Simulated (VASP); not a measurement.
Input of a VASP 6.6.1 run:

INCAR

```
PREC = Accurate
ENCUT = 500
EDIFF = 1E-6
ISMEAR = 0
SIGMA = 0.1
LREAL = False
LASPH = True
NELM = 120
ALGO = Normal
ISIF = 2
LWAVE = False
LCHARG = True
GGA = PE
LELF = True
LVHAR = True
NBANDS = 42
GGA_COMPAT = False
```

Contents of KPOINTS:

```
regular mesh
0
Gamma
  4 4 4
```

File POSCAR:

```
Cd4S3
1.0
    5.5679571750      0.0000000000      0.0000000000
    0.0000000000      5.5679571750      0.0000000000
    0.0000000000      0.0000000000      5.5679571750
Cd S
4 3
Direct
    0.7893312680      0.7893312680      0.2106687320
    0.7893312680      0.2106687320      0.7893312680
    0.2106687320      0.7893312680      0.7893312680
    0.2106687320      0.2106687320      0.2106687320
    0.5000000000      0.0000000000      0.5000000000
    0.0000000000      0.5000000000      0.5000000000
    0.5000000000      0.5000000000      0.0000000000
```

Potentials or basis: VASP PAW PBE potentials, release 64 (Cd, S).

Run with:

```bash
$ cat potpaw_PBE.64/Cd/POTCAR potpaw_PBE.64/S/POTCAR > POTCAR
$ mpirun -np 1 vasp_std > vasp.out
```

**Question.** Estimate the largest force.

**Answer.** 0.012 eV/Å.

**Question.** What does it give for the pressure?

**Answer.** 0.4 GPa.

**Question.** What does it give for the band gap on the k mesh?

**Answer.** 0.61 eV.

Forces on the atoms (eV/Å):
```
Cd   0.007  0.007 -0.007
Cd   0.007 -0.007  0.007
Cd  -0.007  0.007  0.007
Cd  -0.007 -0.007 -0.007
S    0.000  0.000  0.000
S    0.000  0.000  0.000
S    0.000  0.000  0.000
```

Caveat: the cell differs from its parent crystal (atoms taken out). A k mesh can miss the band edges.

Timing: the PBE single point behind this (7 atoms in its input) took 65 s on one MPI rank of Intel Xeon 8481C. The host was shared, so the time is rough.
